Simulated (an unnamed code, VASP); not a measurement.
One calculation of TlBr3, two programs

The input INCAR:

```
SYSTEM = TlBr3
PREC = Accurate
ENCUT = 500
EDIFF = 1E-7
ISMEAR = 0
SIGMA = 0.1
LREAL = .FALSE.
LASPH = .TRUE.
NELM = 120
ALGO = Normal
ISIF = 3
LWAVE = .FALSE.
LCHARG = .FALSE.
GGA = PE
IBRION = 2
NSW = 100
EDIFFG = -0.01
GGA_COMPAT = .FALSE.
NELMIN = 4
```

KPOINTS

```
regular mesh
0
G
  6 6 6
  0 0 0
```

File POSCAR:

```
TlBr3
1.0
    6.1585801898      0.0000000000      0.0000000000
    0.0000000000      6.1585801898      0.0000000000
    0.0000000000      0.0000000000      6.1585801898
Tl Br
2 6
Direct
    0.0000000000      0.0000000000      0.0000000000
    0.5000000000      0.5000000000      0.5000000000
    0.0000000000      0.5000000000      0.2500000000
    0.0000000000      0.5000000000      0.7500000000
    0.2500000000      0.0000000000      0.5000000000
    0.7500000000      0.0000000000      0.5000000000
    0.5000000000      0.7500000000      0.0000000000
    0.5000000000      0.2500000000      0.0000000000
```

Input for the unnamed code:

```yaml
crystal:
  lattice:
    - [6.1585801898, 0.0, 0.0]
    - [0.0, 6.1585801898, 0.0]
    - [0.0, 0.0, 6.1585801898]
  atoms:
    - { symbol: Tl, position: [0.0, 0.0, 0.0] }
    - { symbol: Tl, position: [0.5, 0.5, 0.5] }
    - { symbol: Br, position: [0.0, 0.5, 0.25] }
    - { symbol: Br, position: [0.0, 0.5, 0.75] }
    - { symbol: Br, position: [0.25, 0.0, 0.5] }
    - { symbol: Br, position: [0.75, 0.0, 0.5] }
    - { symbol: Br, position: [0.5, 0.75, 0.0] }
    - { symbol: Br, position: [0.5, 0.25, 0.0] }
basis:
  ecutwfc: 420
kpoints:
  mp_grid: { grid: [6, 6, 6] }
hamiltonian:
  xc: pbe
scf:
  occupations: { method: gaussian, width: 0.1 }
output:
  forces: true
  stress: true
  eigenvalues: true
relax:
  adjacent_minimum: "off"
  f_tol: 0.01
  max_steps: 80
  cell: { stress_tol: 0.05 }
```

Alike in both runs: task relaxation of cell and atoms; functional PBE; k mesh 6 × 6 × 6; occupations gaussian, width 0.1 eV; no spin polarisation.

|  | VASP | unnamed code |
| --- | --- | --- |
| version | VASP 6.6.1 | unnamed code |
| potentials or method | VASP PAW PBE potentials, release 64 (Tl_d, Br), cutoff 500 eV | scalar-relativistic, plane waves, PAW |
| valence electrons in the cell | 68 | 68 |

|  | VASP | unnamed code | unnamed code less VASP |
| --- | --- | --- | --- |
| gap on the k mesh at the Fermi level, each at its own relaxed structure (eV) | none | none | - |
| relaxed volume (Å³/atom) | 29.20 | 29.20 | 0.000 |
| relaxed cell length with the largest relative difference (Å) | 6.159 | 6.159 | 0.0000 |

A gap of «none» marks a metal or a gap that the smearing closes.

Spin-orbit coupling is off throughout. Noted on VASP's run: the relaxation stopped at its first step, so nothing moved.

Cost of the runs:

- unnamed code: 7.4 s of wall time on 1 thread of an AMD EPYC 9R45 (Zen 5), started by `dft run input.yaml --threads 1 --pin off --max-ram 2560MiB --backend cpu --events-out ev --progress --plain --runs-dir out`.

Each time is that of a single run on a shared host, so it is rough. The unnamed code's time covers its whole relaxation, of 2 steps. The unnamed code was a development build. These times show the scale of the cost.
